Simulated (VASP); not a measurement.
# NbH2 (R3m) in VASP: further runs, part 3 of 4

VASP 6.6.1. The steps go on from the part before.

## Step 5: Electric field gradients, r2SCAN (shortest bond scaled by 0.7)

POSCAR

```
NbH2
1.0
    0.0000000000      2.2815000000      2.2815000000
    2.2815000000      0.0000000000      2.2815000000
    2.2815000000      2.2815000000      0.0000000000
Nb H
1 2
Direct
   -0.1125000000      0.0375000000      0.0375000000
    0.3625000000      0.2125000000      0.2125000000
    0.7500000000      0.7500000000      0.7500000000
```

INCAR.step1

```
SYSTEM = NbH2
PREC = Accurate
ENCUT = 440
ISMEAR = -1
SIGMA = 0.05
LREAL = .FALSE.
LASPH = .TRUE.
NELM = 120
NBANDS = 14
GGA = PE
ALGO = Normal
EDIFF = 1E-5
LWAVE = .TRUE.
LCHARG = .FALSE.
GGA_COMPAT = .FALSE.
```

INCAR.step2

```
SYSTEM = NbH2
PREC = Accurate
ENCUT = 440
EDIFF = 1E-8
ISMEAR = -1
SIGMA = 0.05
LREAL = .FALSE.
LASPH = .TRUE.
NELM = 120
ALGO = Normal
ISIF = 2
LWAVE = .FALSE.
LCHARG = .FALSE.
METAGGA = R2SCAN
LMIXTAU = .TRUE.
LEFG = .TRUE.
NBANDS = 14
ISTART = 1
GGA_COMPAT = .FALSE.
```

KPOINTS

```
regular mesh
0
G
  11 11 11
  0 0 0
```

Potentials or basis: VASP PAW PBE potentials, release 64 (Nb_sv, H).

Run with:

```sh
cat potpaw_PBE.64/Nb_sv/POTCAR potpaw_PBE.64/H/POTCAR > POTCAR
cp INCAR.step1 INCAR
mpirun -np 1 vasp_std > vasp.out
cp INCAR.step2 INCAR
mpirun -np 1 vasp_std > vasp.out
```

OUTCAR:

```text
SYSTEM = NbH2
   PREC = Accurate
   ENCUT = 440
   EDIFF = 1E-8
   ISMEAR = -1
   LREAL = .FALSE.
   LASPH = .TRUE.
   NELM = 120
   ISIF = 2
   METAGGA = R2SCAN
   ISTART = 1

 ion  position               nearest neighbor table
   1  0.888  0.038  0.038-   2 1.38   3 1.90   3 1.90   3 1.90
   2  0.362  0.212  0.212-   1 1.38
   3  0.750  0.750  0.750-   1 1.90   1 1.90   1 1.90

  LATTYP: Found a face centered cubic cell.
 ALAT       =     4.5630000000

  Lattice vectors:

 A1 = (   0.0000000000,   2.2815000000,   2.2815000000)
 A2 = (   2.2815000000,   0.0000000000,   2.2815000000)
 A3 = (   2.2815000000,   2.2815000000,   0.0000000000)

Analysis of symmetry for initial positions (statically):
=====================================================================
 Subroutine PRICEL returns:
 Original cell was already a primitive cell.

 Routine SETGRP: Setting up the symmetry group for a
 face centered cubic supercell.

 Subroutine GETGRP returns: Found  6 space group operations
 (whereof  6 operations were pure point group operations)
 out of a pool of 48 trial point group operations.

The static configuration has the point symmetry C_3v.

Analysis of symmetry for dynamics (positions and initial velocities):
=====================================================================
 Subroutine PRICEL returns:
 Original cell was already a primitive cell.

 Routine SETGRP: Setting up the symmetry group for a
 face centered cubic supercell.

 Subroutine GETGRP returns: Found  6 space group operations
 (whereof  6 operations were pure point group operations)
 out of a pool of 48 trial point group operations.

The dynamic configuration has the point symmetry C_3v.

 Subroutine INISYM returns: Found  6 space group operations
 (whereof  6 operations are pure point group operations),
 and found     1 'primitive' translations

----------------------------------------------------------------------------------------

                                     Primitive cell

  volume of cell :      23.7515

  direct lattice vectors                    reciprocal lattice vectors
     0.000000000  2.281500000  2.281500000    -0.219154065  0.219154065  0.219154065
     2.281500000  0.000000000  2.281500000     0.219154065 -0.219154065  0.219154065
     2.281500000  2.281500000  0.000000000     0.219154065  0.219154065 -0.219154065

  length of vectors
     3.226528243  3.226528243  3.226528243     0.379585976  0.379585976  0.379585976

  position of ions in fractional coordinates (direct lattice)
     0.887500000  0.037500000  0.037500000
     0.362500000  0.212500000  0.212500000
     0.750000000  0.750000000  0.750000000

  ion indices of the primitive-cell ions
   primitive index   ion index
                 1           1
                 2           2
                 3           3

----------------------------------------------------------------------------------------

 KPOINTS: regular mesh
[... 90 lines left out ...]
  Fermi-wavevector in a.u.,A,eV,Ry     =   1.404564  2.654241 26.841563  1.972799
  Thomas-Fermi vector in A             =   2.527113
   LORBIT       =      0    0 simple, 1 ext, 2 COOP (PROOUT), +10 PAW based schemes
   METAGGA = R2SCAN    functional components
   LHFCALC =     F    Hartree Fock is set to
   AEXX    =    0.0000 exact exchange contribution
   IVDW    =     0    specifies the selected vdW correction
   LEPSILON=     F    determine dielectric tensor
   LRPA    =     F    only Hartree local field effects (RPA)
 non-spin polarized calculation
  energy-cutoff  :      440.00
  volume of cell :       23.75
 maximum number of plane-waves:       531
 NGX is ok and might be reduce to    24
   NGX = 11   NGY = 11   NGZ = 11

 number of electron      15.0000000 magnetization

 Free energy of the ion-electron system (eV)
  ---------------------------------------------------
  ext. energy  EPLUGINS =         0.00000000
  ---------------------------------------------------
  free energy    TOTEN  =       -30.32969340 eV

  energy without entropy =      -30.32052498  energy(sigma->0) =      -30.32510919

 E-fermi :   9.8036     XC(G=0): -12.8409

 val. band max:        9.7958032754   @ k =   0.1818   0.0000   0.3636
 cond. band min:       9.8039732779   @ k =   0.3636   0.2727   0.0909
 fundamental gap:      0.0081700025
 Fermi energy:         9.8035581386

 k-point     1 :       0.0000    0.0000    0.0000
  band No.  band energies     occupation
      1     -47.3256      2.00000
      2     -22.7719      2.00000
      3     -22.3117      2.00000
      4     -22.3117      2.00000
      5      -0.9906      2.00000
      6       4.7101      2.00000
      7       8.7351      2.00000
      8       8.7351      2.00000
      9      11.2087      0.00000
     10      11.2087      0.00000
     11      13.0620      0.00000
     12      21.6838      0.00000
     13      24.1276      0.00000
     14      24.1276      0.00000
[... 377 lines left out ...]
      1     -47.2339      2.00000
      2     -23.1020      2.00000
      3     -22.7880      2.00000
      4     -22.4129      2.00000
      5       1.4560      2.00000
      6       3.9987      2.00000
      7       8.3370      2.00000
      8       8.9787      2.00000
      9      11.6300      0.00000
     10      12.7639      0.00000
     11      16.5845      0.00000
     12      17.2978      0.00000
     13      20.7777      0.00000
     14      23.2173      0.00000

 [... further k-points ...]

------------------------ aborting loop because EDIFF is reached ----------------------------------------

  FORCE on cell =-STRESS in cart. coord.  units (eV):
  Direction    XX          YY          ZZ          XY          YZ          ZX
  --------------------------------------------------------------------------------------
  -------------------------------------------------------------------------------------
  Total        3.5561385      3.5561385      3.5561385     -3.9218899      3.9218899     -3.9218899
  in kB      239.8820990    239.8820990    239.8820990   -264.5541413    264.5541413   -264.5541413
  external PRESSURE =     239.8820990 kB  Pullay stress =       0.0000000 kB

 VOLUME and BASIS-vectors are now :
 -----------------------------------------------------------------------------
  energy-cutoff  :      440.00
  volume of cell :       23.75
      direct lattice vectors                 reciprocal lattice vectors
     0.000000000  2.281500000  2.281500000    -0.219154065  0.219154065  0.219154065
     2.281500000  0.000000000  2.281500000     0.219154065 -0.219154065  0.219154065
     2.281500000  2.281500000  0.000000000     0.219154065  0.219154065 -0.219154065

 POSITION                                       TOTAL-FORCE (eV/Angst)
 -----------------------------------------------------------------------------------
      0.17111      2.11039      2.11039        -6.727328      6.727328      6.727328
      0.96964      1.31186      1.31186         6.317471     -6.317471     -6.317471
      3.42225      3.42225      3.42225         0.409856     -0.409856     -0.409856
 -----------------------------------------------------------------------------------
    total drift:                                0.000143     -0.000144     -0.000144

  FREE ENERGIE OF THE ION-ELECTRON SYSTEM (eV)
  ---------------------------------------------------
  free  energy   TOTEN  =       -30.3296934010 eV

  energy  without entropy=      -30.3205249769  energy(sigma->0) =      -30.32510919

 Electric field gradients (V/A^2)
---------------------------------------------------------------------
 ion       V_xx      V_yy      V_zz      V_xy      V_xz      V_yz
---------------------------------------------------------------------
   1       0.000    -0.000    -0.000    36.334    36.334   -36.335
   2      -0.000     0.000     0.000   -18.314   -18.314    18.312
   3       0.000    -0.000    -0.000     3.137     3.137    -3.140
---------------------------------------------------------------------

 Electric field gradients after diagonalization (V/A^2)
 (convention: |V_zz| > |V_xx| > |V_yy|)
----------------------------------------------------------------------
 ion       V_xx      V_yy      V_zz     asymmetry (V_yy - V_xx)/ V_zz
----------------------------------------------------------------------
   1      36.334    36.333   -72.668       0.000
   2     -18.315   -18.311    36.626       0.000
   3       3.140     3.137    -6.277       0.001
----------------------------------------------------------------------

           NMR quadrupolar parameters

 Cq : quadrupolar parameter    Cq=e*Q*V_zz/h
 eta: asymmetry parameters     (V_yy - V_xx)/ V_zz
 Q  : nuclear electric quadrupole moment in mb (millibarn)
----------------------------------------------------------------------
 ion       Cq(MHz)       eta       Q (mb)
----------------------------------------------------------------------
   1      -0.176       0.000       1.000
   2       0.089       0.000       1.000
   3      -0.015       0.001       1.000
----------------------------------------------------------------------
```

Run time: 69 s. Hardware: 1 thread of Intel Xeon 6975P-C (Granite Rapids), shared host; peak memory 0.17 GiB.

Results:

```
Free energy                             : -30.3297 eV
Pressure                                : 24.0 GPa
Largest force                           : 11.652 eV/Å
Band gap on the k mesh                  : zero (an odd number of electrons rules out a gap without spin polarisation)
Largest electric field gradient by atom : Nb -72.7; H +36.6, -6.3 V/Å²
```

Forces in eV/Å, atoms in the order of the input:
```
Nb  -6.727  6.727  6.727
H    6.317 -6.317 -6.317
H    0.410 -0.410 -0.410
```

Electric field gradients, principal values (V/Å²):
```
atom    least   middle  greatest (by size)
1 Nb   36.333   36.334             -72.668
 2 H  -18.311  -18.315              36.626
 3 H    3.137    3.140              -6.277
```

Caveat: the cell differs from its parent crystal (shortest bond scaled by 0.7); the cell stands under pressure; without QUAD_EFG the Cq values of the log hold for a quadrupole moment of 1 mb, not for the nuclei; the PAW data sets were made with another functional, which shifts forces and pressure a little.

## Step 6: Electric field gradients, r2SCAN

POSCAR

```
NbH2
1.0
    0.0000000000      2.2815000000      2.2815000000
    2.2815000000      0.0000000000      2.2815000000
    2.2815000000      2.2815000000      0.0000000000
Nb H
1 2
Direct
    0.0375000000     -0.0125000000     -0.0125000000
    0.2125000000      0.2625000000      0.2625000000
    0.7500000000      0.7500000000      0.7500000000
```

INCAR.step1

```
PREC = Accurate ; ENCUT = 440
ISMEAR = 1 ; SIGMA = 0.001
LREAL = F ; LASPH = T
NELM = 120 ; NBANDS = 14
GGA = PE ; ALGO = Normal
EDIFF = 1E-5 ; LWAVE = T
LCHARG = F ; GGA_COMPAT = F
```

INCAR.step2

```
PREC = Accurate ; ENCUT = 440
EDIFF = 1E-8 ; ISMEAR = 1
SIGMA = 0.001 ; LREAL = F
LASPH = T ; NELM = 120
ALGO = Normal ; ISIF = 2
LWAVE = F ; LCHARG = F
METAGGA = R2SCAN ; LMIXTAU = T
LEFG = T ; NBANDS = 14
ISTART = 1 ; GGA_COMPAT = F
```

KPOINTS

```
regular mesh
0
Gamma
  11 11 11
```

Potentials or basis: VASP PAW PBE potentials, release 64 (Nb_sv, H).

Run with:

```sh
cat potpaw_PBE.64/Nb_sv/POTCAR potpaw_PBE.64/H/POTCAR > POTCAR
cp INCAR.step1 INCAR
mpirun -np 1 vasp_std > vasp.out
cp INCAR.step2 INCAR
mpirun -np 1 vasp_std > vasp.out
```

OUTCAR:

```text
PREC = Accurate
   ENCUT = 440
   EDIFF = 1E-8
   ISMEAR = 1
   LREAL = F
   LASPH = T
   NELM = 120
   ISIF = 2
   METAGGA = R2SCAN
   ISTART = 1

 ion  position               nearest neighbor table
   1  0.038  0.987  0.987-   3 1.88   2 1.92   2 1.92   2 1.92
   2  0.212  0.263  0.263-   1 1.92   1 1.92   1 1.92
   3  0.750  0.750  0.750-   1 1.88

  LATTYP: Found a face centered cubic cell.
 ALAT       =     4.5630000000

  Lattice vectors:

 A1 = (   0.0000000000,   2.2815000000,   2.2815000000)
[... 627 lines left out ...]

  energy  without entropy=      -32.4801074312  energy(sigma->0) =      -32.48010746

 Electric field gradients (V/A^2)
---------------------------------------------------------------------
 ion       V_xx      V_yy      V_zz      V_xy      V_xz      V_yz
---------------------------------------------------------------------
   1      -0.000     0.000     0.000    -7.079    -7.079     7.078
   2       0.000    -0.000    -0.000     2.622     2.622    -2.624
   3       0.000    -0.000    -0.000    -1.549    -1.549     1.547
---------------------------------------------------------------------

 Electric field gradients after diagonalization (V/A^2)
 (convention: |V_zz| > |V_xx| > |V_yy|)
----------------------------------------------------------------------
 ion       V_xx      V_yy      V_zz     asymmetry (V_yy - V_xx)/ V_zz
----------------------------------------------------------------------
   1      -7.080    -7.078    14.158       0.000
   2       2.624     2.622    -5.246       0.000
   3      -1.550    -1.547     3.097       0.001
----------------------------------------------------------------------

           NMR quadrupolar parameters

 Cq : quadrupolar parameter    Cq=e*Q*V_zz/h
 eta: asymmetry parameters     (V_yy - V_xx)/ V_zz
 Q  : nuclear electric quadrupole moment in mb (millibarn)
----------------------------------------------------------------------
 ion       Cq(MHz)       eta       Q (mb)
----------------------------------------------------------------------
   1       0.034       0.000       1.000
   2      -0.013       0.000       1.000
   3       0.007       0.001       1.000
----------------------------------------------------------------------
```

Wall time 73 s (1 thread of Intel Xeon 6975P-C (Granite Rapids), shared host); peak memory 0.17 GiB.

Results:

```
Free energy                             : -32.4801 eV
Pressure                                : -1.3 GPa
Largest force                           : 1.029 eV/Å
Band gap on the k mesh                  : zero (an odd number of electrons rules out a gap without spin polarisation)
Largest electric field gradient by atom : Nb +14.2; H -5.2, +3.1 V/Å²
```

Forces in eV/Å, atoms in the order of the input:
```
Nb   0.594 -0.594 -0.594
H   -0.341  0.341  0.341
H   -0.253  0.253  0.253
```

Electric field gradients, principal values (V/Å²):
| atom | least | middle | greatest (by size) |
| --- | --- | --- | --- |
| 1 Nb | -7.078 | -7.080 | 14.158 |
| 2 H | 2.622 | 2.624 | -5.246 |
| 3 H | -1.547 | -1.550 | 3.097 |

Caveat: without QUAD_EFG the Cq values of the log hold for a quadrupole moment of 1 mb, not for the nuclei; the PAW data sets were made with another functional, which shifts forces and pressure a little.

(Continued in part 4 of 4.)
